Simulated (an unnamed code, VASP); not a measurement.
RbAl2: VASP beside the unnamed code

```
CELL_PARAMETERS angstrom
3.27471 0.00000 0.00000
-1.63735 2.83598 0.00000
0.00000 0.00000 16.80300
ATOMIC_POSITIONS crystal
Rb 0.33333 0.66667 0.25000
Rb 0.66667 0.33333 0.75000
Al 0.33333 0.66667 0.56487
Al 0.66667 0.33333 0.06487
Al 0.33333 0.66667 0.93513
Al 0.66667 0.33333 0.43513
```

Alike in both runs: functional PBE; k mesh 6 × 6 × 2; occupations gaussian, width 0.1 eV; no spin polarisation.

The unnamed code relaxed the structure, and its values are those at the end. VASP's run is a single point on that final structure, the one shown.

```csv
,VASP,unnamed code
version,VASP 6.6.1,unnamed code
potentials or method,"VASP PAW PBE potentials, release 64 (Rb_sv, Al)","scalar-relativistic, plane waves, PAW"
plane-wave cutoff (eV),520,420
valence electrons in the cell,30,30
```

The unnamed code gave:

* gap on the k mesh at the Fermi level (eV): none
* pressure (GPa): 0.0
* rms of the force components (eV/Å): 0.003

Question: What did VASP give for the same quantities?

Answer: gap on the k mesh at the Fermi level (eV): none; pressure (GPa): 0.0; rms of the force components (eV/Å): 0.006.

A gap of «none» marks a metal or a gap that the smearing closes.

The k mesh is coarse, so the values compare programs but aren't converged.

How long it took:

|  | VASP | unnamed code |
| --- | --- | --- |
| wall time | not given | 37 s |
| run on | 1 core | 1 thread |
| processor | Intel Xeon 6975P-C (Granite Rapids) | Arm Neoverse V1 |
| launch command | `mpirun -np 1 vasp_std > vasp.out` | `dft run input.yaml --threads 1 --pin off --max-ram 2560MiB --backend cpu --events-out ev --progress --plain --runs-dir out` |

Each time is that of a single run on a shared host, so it is rough. The unnamed code's time covers its whole relaxation, of 13 steps. The unnamed code was a development build.
